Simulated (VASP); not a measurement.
Runs of VASP 6.6.1 on Ge. The structure is that of space group R-3 (No. 148), or close to it. The cells are those of the table. 

```csv
cell,gap on the mesh (eV),pressure (GPa),largest force (eV/Å)
"a = 6.217 Å, angles 109.4°, 8 atoms",none,(b),0.46
"a = 5.693 Å, angles 109.1°, 8 atoms",none,10.8,0.72
"a = 6.302 Å, angles 108.8°, 8 atoms",none,(a),0.64
"a = 6.038 Å, angles 107.9°, 8 atoms",none,-5.6,0.81
"a = 6.076 Å, angles 111.6°, 8 atoms",none,(c),1.43
"a = 6.286 Å, angles 109.2°, 8 atoms",none,-9.1,0.55
"a = 6.008 Å, angles 111.9°, 8 atoms",none,7.3,2.07
"a = 5.941 Å, angles 112.1°, 8 atoms",none,13.7,2.92
"a = 6.143 Å, angles 111.4°, 8 atoms",none,-1.4,0.94
```

Alike in all rows: task single point; level LDA; potentials or basis VASP PAW LDA potentials, release 64 (Ge_d); no spin polarisation; k mesh 9 × 9 × 9; cutoff (eV) 520; smearing gaussian 0.15 eV.

Problem. Estimate the missing entries.

Solution. (a) -9.5; (b) -7.9; (c) 2.5.

Caveats: semilocal functionals underestimate gaps, and a narrow one can read as zero; the cell stands under tension (at least some runs); forces of over 1 eV/Å act on the atoms, so gaps and moduli don't describe the material at rest (at least some runs); the stress differs along the axes, from 4 to 14 GPa (at least some runs); the stress differs along the axes, from -13 to -2 GPa (at least some runs); the stress differs along the axes, from -3 to 13 GPa (at least some runs); the stress differs along the axes, from 1 to 21 GPa (at least some runs).

A k mesh can miss the band edges, and the runs leave out spin-orbit coupling on Ge.

A gap of «none» marks levels without a gap at the run's occupations.

Time and hardware: 9 timed runs behind this (LDA single point; inputs of 8 atoms) took 9.8 to 49 min of wall time each (median 14 min), on 1 to 4 MPI ranks of Intel Xeon 6975P-C (Granite Rapids) or virtual AMD Turin. Launch command of the longest: `mpirun -np 1 vasp_std > vasp.out`. The hosts were shared with other jobs, which can slow a run.
